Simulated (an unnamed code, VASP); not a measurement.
**ZrO2: VASP beside the unnamed code**

INCAR

```
SYSTEM = ZrO2
PREC     = Accurate       ! precision mode
ENCUT    = 600            ! plane-wave cutoff, eV
EDIFF    = 1E-7           ! SCF threshold, eV
ISMEAR   = 0              ! smearing method
SIGMA    = 0.02           ! smearing width, eV
LREAL    = .False.        ! projectors in reciprocal space
LASPH    = .True.         ! aspherical terms in the spheres
NELM     = 120            ! most SCF steps
ALGO     = Normal         ! electronic algorithm
ISIF     = 3              ! what is computed and relaxed
LWAVE    = .False.        ! write WAVECAR
LCHARG   = .False.        ! write CHGCAR
GGA      = PE             ! functional
IBRION   = 2              ! ionic algorithm
NSW      = 100            ! ionic steps
EDIFFG   = -0.002         ! ionic threshold
GGA_COMPAT= .False.      
NELMIN   = 4
```

Contents of KPOINTS:

```
regular mesh
0
Gamma
  6 6 4
  0 0 0
```

Contents of POSCAR:

```
ZrO2
1.0
    3.6210031817     -0.0306325583      0.0361985439
    0.0298980552      3.6202038966      0.0661664331
   -0.0382348662     -0.0881876445      5.2806836790
Zr O
2 4
Direct
    0.0037264980     -0.0086444432      0.0014578639
    0.5062020298      0.4900232892      0.5014802115
    0.0044284348      0.4907587527      0.1942921520
    0.0050549294      0.4905895881      0.6942901408
    0.5049610952     -0.0093715742      0.3086548133
    0.5048204403     -0.0091125122      0.8086576634
```

Input for the unnamed code:

```yaml
crystal:
  lattice:
    - [3.6210031817, -0.0306325583, 0.0361985439]
    - [0.0298980552, 3.6202038966, 0.0661664331]
    - [-0.0382348662, -0.0881876445, 5.280683679]
  atoms:
    - { symbol: Zr, position: [0.003726498, -0.0086444432, 0.0014578639] }
    - { symbol: Zr, position: [0.5062020298, 0.4900232892, 0.5014802115] }
    - { symbol: O, position: [0.0044284348, 0.4907587527, 0.194292152] }
    - { symbol: O, position: [0.0050549294, 0.4905895881, 0.6942901408] }
    - { symbol: O, position: [0.5049610952, -0.0093715742, 0.3086548133] }
    - { symbol: O, position: [0.5048204403, -0.0091125122, 0.8086576634] }
basis:
  ecutwfc: 420
kpoints:
  mp_grid: { grid: [6, 6, 4] }
hamiltonian:
  xc: pbe
  pseudopotentials: { kind: paw }
scf:
  occupations: { method: gaussian, width: 0.02 }
output:
  forces: true
  stress: true
  eigenvalues: true
  write_density: true
  write_potential: true
  elf: true
  volumetric_format: npy
relax:
  adjacent_minimum: "off"
  f_tol: 0.002
  max_steps: 80
  cell: { stress_tol: 0.02 }
```

Alike in both runs: task relaxation of cell and atoms; functional PBE; k mesh 6 × 6 × 4; occupations gaussian, width 0.02 eV; no spin polarisation.

```csv
,VASP,unnamed code
version,VASP 6.6.1,unnamed code
potentials or method,"VASP PAW PBE potentials, release 64 (Zr_sv, O)","scalar-relativistic, plane waves, PAW"
plane-wave cutoff (eV),600,420
valence electrons in the cell,48,48
```

```csv
,VASP,unnamed code,unnamed code less VASP
"gap on the k mesh at the Fermi level, each at its own relaxed structure (eV)",4.04,4.06,+0.015
relaxed volume (Å³/atom),11.53,11.55,+0.012
relaxed length of the cell vector where the two differ most in proportion (Å),5.276,5.283,+0.0067
```

Run times:

|  | VASP | unnamed code |
| --- | --- | --- |
| wall time | not given | 47 s |
| run on | 1 core | 2 threads |
| processor | virtual AMD Turin | Arm Neoverse V2 |
| launch command | `mpirun -np 1 vasp_std > vasp.out` | `dft run input.yaml --threads 2 --pin off --max-ram 5120MiB --backend cpu --events-out ev --progress --plain --runs-dir out` |

Each run was timed once on a host shared with other jobs, which can slow it. The unnamed code's time covers its whole relaxation, of 7 steps. The unnamed code was a development build.
